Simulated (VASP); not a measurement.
# RbCl (Fm-3m) in VASP: single point with PBE

Aim: the single point of RbCl with PBE.

Program: VASP 6.6.1. These are calculated values, not measurements. Logs are shortened: lines on timing, memory, paths and dates and some standing lists are left out, and cuts for length are marked.

## (1) The cell of the first run

Symmetry: Fm-3m, No. 225, cubic system. Conventional cell: a = 6.634 Å, b = 6.634 Å, c = 6.634 Å, α = 90.00°, β = 90.00°, γ = 90.00°. Within 4.4 Å of Rb (site symmetry m-3m) lie 6 Cl at 3.32 Å. Within 4.4 Å of Cl (site symmetry m-3m) lie 6 Rb at 3.32 Å.

## (2) Single point, PBE (36.50 Å³/atom)

INCAR reads:

```
SYSTEM = RbCl
PREC = Accurate
ENCUT = 500
EDIFF = 1E-6
ISMEAR = -1
SIGMA = 0.03
LREAL = .FALSE.
LASPH = .TRUE.
NELM = 120
ALGO = Normal
ISIF = 2
LWAVE = .FALSE.
LCHARG = .TRUE.
GGA = PE
LELF = .TRUE.
LVHAR = .TRUE.
NBANDS = 15
GGA_COMPAT = .FALSE.
```

KPOINTS reads:

```
regular mesh
0
G
  6 6 6
  0 0 0
```

POSCAR reads:

```
RbCl
1.0
    0.0000000000      3.3170838881      3.3170838881
    3.3170838881      0.0000000000      3.3170838881
    3.3170838881      3.3170838881      0.0000000000
Rb Cl
1 1
Direct
    0.0000000000      0.0000000000      0.0000000000
    0.5000000000      0.5000000000      0.5000000000
```

Potentials or basis: VASP PAW PBE potentials, release 64 (Rb_sv, Cl).

On the command line:

```bash
$ cat potpaw_PBE.64/Rb_sv/POTCAR potpaw_PBE.64/Cl/POTCAR > POTCAR
$ mpirun -np 1 vasp_std > vasp.out
```

OUTCAR:

```text
SYSTEM = RbCl
   PREC = Accurate
   ENCUT = 500
   EDIFF = 1E-6
   ISMEAR = -1
   LREAL = .FALSE.
   LASPH = .TRUE.
   NELM = 120
   ISIF = 2
   GGA = PE

 ion  position               nearest neighbor table
   1  0.000  0.000  0.000-   2 3.32   2 3.32   2 3.32   2 3.32   2 3.32   2 3.32
   2  0.500  0.500  0.500-   1 3.32   1 3.32   1 3.32   1 3.32   1 3.32   1 3.32

  LATTYP: Found a face centered cubic cell.
 ALAT       =     6.6341677762

  Lattice vectors:

 A1 = (   0.0000000000,   3.3170838881,   3.3170838881)
 A2 = (   3.3170838881,   0.0000000000,   3.3170838881)
 A3 = (   3.3170838881,   3.3170838881,   0.0000000000)

Analysis of symmetry for initial positions (statically):
=====================================================================
 Subroutine PRICEL returns:
 Original cell was already a primitive cell.

 Routine SETGRP: Setting up the symmetry group for a
 face centered cubic supercell.

 Subroutine GETGRP returns: Found 48 space group operations
 (whereof 48 operations were pure point group operations)
 out of a pool of 48 trial point group operations.

The static configuration has the point symmetry O_h .

Analysis of symmetry for dynamics (positions and initial velocities):
=====================================================================
 Subroutine PRICEL returns:
 Original cell was already a primitive cell.

 Routine SETGRP: Setting up the symmetry group for a
 face centered cubic supercell.

 Subroutine GETGRP returns: Found 48 space group operations
 (whereof 48 operations were pure point group operations)
 out of a pool of 48 trial point group operations.

The dynamic configuration has the point symmetry O_h .

 Subroutine INISYM returns: Found 48 space group operations
 (whereof 48 operations are pure point group operations),
 and found     1 'primitive' translations

----------------------------------------------------------------------------------------

                                     Primitive cell

  volume of cell :      72.9961

  direct lattice vectors                    reciprocal lattice vectors
     0.000000000  3.317083888  3.317083888    -0.150734807  0.150734807  0.150734807
     3.317083888  0.000000000  3.317083888     0.150734807 -0.150734807  0.150734807
     3.317083888  3.317083888  0.000000000     0.150734807  0.150734807 -0.150734807

  length of vectors
     4.691065022  4.691065022  4.691065022     0.261080344  0.261080344  0.261080344

  position of ions in fractional coordinates (direct lattice)
     0.000000000  0.000000000  0.000000000
     0.500000000  0.500000000  0.500000000

  ion indices of the primitive-cell ions
   primitive index   ion index
                 1           1
                 2           2

----------------------------------------------------------------------------------------

 KPOINTS: regular mesh

Automatic generation of k-mesh.
 Grid dimensions read from file:
 generate k-points for:    6    6    6

 Generating k-lattice:

  Cartesian coordinates                     Fractional coordinates (reciprocal lattice)
    -0.025122468  0.025122468  0.025122468     0.166666667  0.000000000  0.000000000
     0.025122468 -0.025122468  0.025122468     0.000000000  0.166666667  0.000000000
     0.025122468  0.025122468 -0.025122468     0.000000000  0.000000000  0.166666667

  Length of vectors
     0.043513391  0.043513391  0.043513391

  Shift w.r.t. Gamma in fractional coordinates (k-lattice)
     0.000000000  0.000000000  0.000000000

 Subroutine IBZKPT returns following result:
 ===========================================

 Found     16 irreducible k-points:

 Following reciprocal coordinates:
            Coordinates               Weight
  0.000000  0.000000  0.000000      1.000000
  0.166667  0.000000  0.000000      8.000000
  0.333333  0.000000  0.000000      8.000000
  0.500000  0.000000  0.000000      4.000000
  0.166667  0.166667  0.000000      6.000000
  0.333333  0.166667  0.000000     24.000000
[... 8 lines left out ...]
 -0.333333  0.333333  0.166667     24.000000
 -0.333333  0.500000  0.166667     12.000000
   k-points           NKPTS =     16   k-points in BZ     NKDIM =     16   number of bands    NBANDS=     15
   number of dos      NEDOS =    301   number of ions     NIONS =      2
   total plane-waves  NPLWV =  46656
   dimension x,y,z NGX =    36 NGY =   36 NGZ =   36
   dimension x,y,z NGXF=    72 NGYF=   72 NGZF=   72
   ions per type =               1   1
   NGX,Y,Z   is equivalent  to a cutoff of  12.76, 12.76, 12.76 a.u.
   NGXF,Y,Z  is equivalent  to a cutoff of  25.52, 25.52, 25.52 a.u.
 SYSTEM =  RbCl
   PREC   = accura    normal or accurate (medium, high low for compatibility)
   ISTART =      0    job   : 0-new  1-cont  2-samecut
   ICHARG =      2    charge: 1-file 2-atom 10-const
   ISPIN  =      1    spin polarized calculation?
   LNONCOLLINEAR =      F non collinear calculations
   LSORBIT =      F    spin-orbit coupling
   LASPH  =      T    aspherical Exc in radial PAW
   ENCUT  =  500.0 eV  36.75 Ry    6.06 a.u.   8.55  8.55  8.55*2*pi/ulx,y,z
   NELM   =    120;   NELMIN=  2; NELMDL= -5     # of ELM steps
   EDIFF  = 0.1E-05   stopping-criterion for ELM
   LREAL  =      F    real-space projection
   EDIFFG = 0.1E-04   stopping-criterion for IOM
   NSW    =      0    number of steps for IOM
   IBRION =     -1    ionic relax: 0-MD 1-quasi-New 2-CG
   NFREE  =      0    steps in history (QN), initial steepest desc. (CG)
   ISIF   =      2    stress and relaxation
   ISYM   =      2    0-nonsym 1-usesym 2-fastsym
   POTIM  = 0.5000    time-step for ionic-motion
   TEBEG  =    0.0;   TEEND  =   0.0 temperature during run
   PSTRESS=    0.0 pullay stress
   NELECT =      16.0000    total number of electrons
   NUPDOWN=      -1.0000    fix difference up-down
   EMIN   =  10.00;   EMAX   =-10.00  energy-range for DOS
   EFERMI =   0.00;   METHOD = LEGACY
   ISMEAR =    -1;   SIGMA  =   0.03  broadening in eV -4-tet -1-fermi 0-gaus
   EFERMI_NEDOS =   21; number of points for ismear=-14 and -15
   IALGO  =     38    algorithm
   IMIX   =      4    mixing-type and parameters
     AMIX     =   0.40;   BMIX     =  1.00
     AMIX_MAG =   1.60;   BMIX_MAG =  1.00
  volume/ion in A,a.u.               =      36.50       246.30
  Fermi-wavevector in a.u.,A,eV,Ry     =   0.987071  1.865294 13.256280  0.974309
  Thomas-Fermi vector in A             =   2.118498
   LORBIT       =      0    0 simple, 1 ext, 2 COOP (PROOUT), +10 PAW based schemes
   GGA     = PE    functional components
   LHFCALC =     F    Hartree Fock is set to
   AEXX    =    0.0000 exact exchange contribution
   IVDW    =     0    specifies the selected vdW correction
   LEPSILON=     F    determine dielectric tensor
   LRPA    =     F    only Hartree local field effects (RPA)
 non-spin polarized calculation
  energy-cutoff  :      500.00
  volume of cell :       73.00
 maximum number of plane-waves:      1874
 NGX is ok and might be reduce to    36

 number of electron      16.0000002 magnetization

 Free energy of the ion-electron system (eV)
  ---------------------------------------------------
  ext. energy  EPLUGINS =         0.00000000
  ---------------------------------------------------
  free energy    TOTEN  =        -6.67250999 eV

  energy without entropy =       -6.67250999  energy(sigma->0) =       -6.67250999

 E-fermi :  -1.2606     XC(G=0):  -7.2557

 val. band max:       -1.9661395579   @ k =   0.0000   0.0000   0.0000
 cond. band min:       2.9555346375   @ k =   0.0000   0.0000   0.0000
 fundamental gap:      4.9216741954
 Fermi energy:        -1.2605692983

 k-point     1 :       0.0000    0.0000    0.0000
  band No.  band energies     occupation
      1     -25.9463      2.00000
      2     -13.9432      2.00000
      3      -9.9952      2.00000
      4      -9.9952      2.00000
      5      -9.9952      2.00000
      6      -1.9661      2.00000
      7      -1.9661      2.00000
      8      -1.9661      2.00000
      9       2.9555      0.00000
     10       6.0106      0.00000
     11       6.0106      0.00000
     12       6.0106      0.00000
     13       6.9785      0.00000
     14       6.9785      0.00000
     15      10.0652      0.00000

 k-point     2 :       0.1667    0.0000    0.0000
  band No.  band energies     occupation
      1     -25.9428      2.00000
      2     -13.9571      2.00000
      3      -9.9982      2.00000
      4      -9.9982      2.00000
      5      -9.9899      2.00000
      6      -2.2114      2.00000
      7      -2.0501      2.00000
      8      -2.0501      2.00000
      9       3.5609      0.00000
     10       5.8366      0.00000
     11       6.3469      0.00000
     12       6.3469      0.00000
     13       7.3691      0.00000
     14       7.3691      0.00000
     15      11.0992      0.00000

 k-point     3 :       0.3333    0.0000    0.0000
  band No.  band energies     occupation
      1     -25.9358      2.00000
      2     -13.9846      2.00000
      3     -10.0042      2.00000
      4     -10.0042      2.00000
      5      -9.9795      2.00000
      6      -2.6176      2.00000
      7      -2.2089      2.00000
      8      -2.2089      2.00000
      9       4.8788      0.00000
     10       5.8072      0.00000
     11       7.2719      0.00000
     12       7.2719      0.00000
     13       8.3624      0.00000
     14       8.3624      0.00000
     15      10.7183      0.00000
[... 199 lines left out ...]
 k-point    15 :      -0.3333    0.3333    0.1667
  band No.  band energies     occupation
      1     -25.9292      2.00000
      2     -13.9452      2.00000
      3     -10.1219      2.00000
      4     -10.1158      2.00000
      5      -9.9881      2.00000
      6      -2.4871      2.00000
      7      -2.2269      2.00000
      8      -2.2246      2.00000
      9       5.6912      0.00000
     10       5.7533      0.00000
     11       7.4708      0.00000
     12       7.5410      0.00000
     13       8.9375      0.00000
     14       9.5125      0.00000
     15       9.9433      0.00000

 k-point    16 :      -0.3333    0.5000    0.1667
  band No.  band energies     occupation
      1     -25.9282      2.00000
      2     -13.9196      2.00000
      3     -10.1943      2.00000
      4     -10.1231      2.00000
      5     -10.0115      2.00000
      6      -2.3095      2.00000
      7      -2.2523      2.00000
      8      -2.1450      2.00000
      9       4.9314      0.00000
     10       6.5228      0.00000
     11       6.7244      0.00000
     12       7.7718      0.00000
     13       8.7923      0.00000
     14       9.6748      0.00000
     15      10.1561      0.00000

------------------------ aborting loop because EDIFF is reached ----------------------------------------

  FORCE on cell =-STRESS in cart. coord.  units (eV):
  Direction    XX          YY          ZZ          XY          YZ          ZX
  --------------------------------------------------------------------------------------
  -------------------------------------------------------------------------------------
  Total        0.1996021      0.1996021      0.1996021      0.0000000      0.0000000     -0.0000000
  in kB        4.3810312      4.3810312      4.3810312      0.0000000      0.0000000     -0.0000000
  external PRESSURE =       4.3810312 kB  Pullay stress =       0.0000000 kB

 VOLUME and BASIS-vectors are now :
 -----------------------------------------------------------------------------
  energy-cutoff  :      500.00
  volume of cell :       73.00
      direct lattice vectors                 reciprocal lattice vectors
     0.000000000  3.317083888  3.317083888    -0.150734807  0.150734807  0.150734807
     3.317083888  0.000000000  3.317083888     0.150734807 -0.150734807  0.150734807
     3.317083888  3.317083888  0.000000000     0.150734807  0.150734807 -0.150734807

 POSITION                                       TOTAL-FORCE (eV/Angst)
 -----------------------------------------------------------------------------------
      0.00000      0.00000      0.00000         0.000000      0.000000      0.000000
      3.31708      3.31708      3.31708        -0.000000     -0.000000     -0.000000
 -----------------------------------------------------------------------------------
    total drift:                                0.000000      0.000000      0.000000

  FREE ENERGIE OF THE ION-ELECTRON SYSTEM (eV)
  ---------------------------------------------------
  free  energy   TOTEN  =        -6.6725099883 eV

  energy  without entropy=       -6.6725099883  energy(sigma->0) =       -6.67250999
```

Run time: 35 s. Hardware: 1 thread of Intel Xeon 8259CL, shared host; peak memory 0.2 GiB.

Results:

```yaml
Free_energy: -6.6725 eV
Pressure: 0.4 GPa
Band_gap_on_the_k_mesh: 4.92 eV
```

Levels at points of the mesh, in eV from the valence-band top:
| k point | band 4 | band 5 | band 6 | band 7 | band 8 | band 9 | band 10 | band 11 | band 12 | band 13 |
| --- | --- | --- | --- | --- | --- | --- | --- | --- | --- | --- |
| (0.00, 0.00, 0.00) | -8.03 | -8.03 | 0.00 | 0.00 | 0.00 | 4.92 | 7.98 | 7.98 | 7.98 | 8.94 |
| (0.50, 0.00, 0.00) | -8.04 | -8.01 | -0.83 | -0.32 | -0.32 | 7.67 | 7.89 | 10.06 | 10.06 | 11.28 |
| (0.50, 0.50, 0.00) | -8.12 | -8.12 | -0.32 | -0.10 | -0.10 | 6.22 | 7.96 | 9.58 | 10.02 | 10.28 |
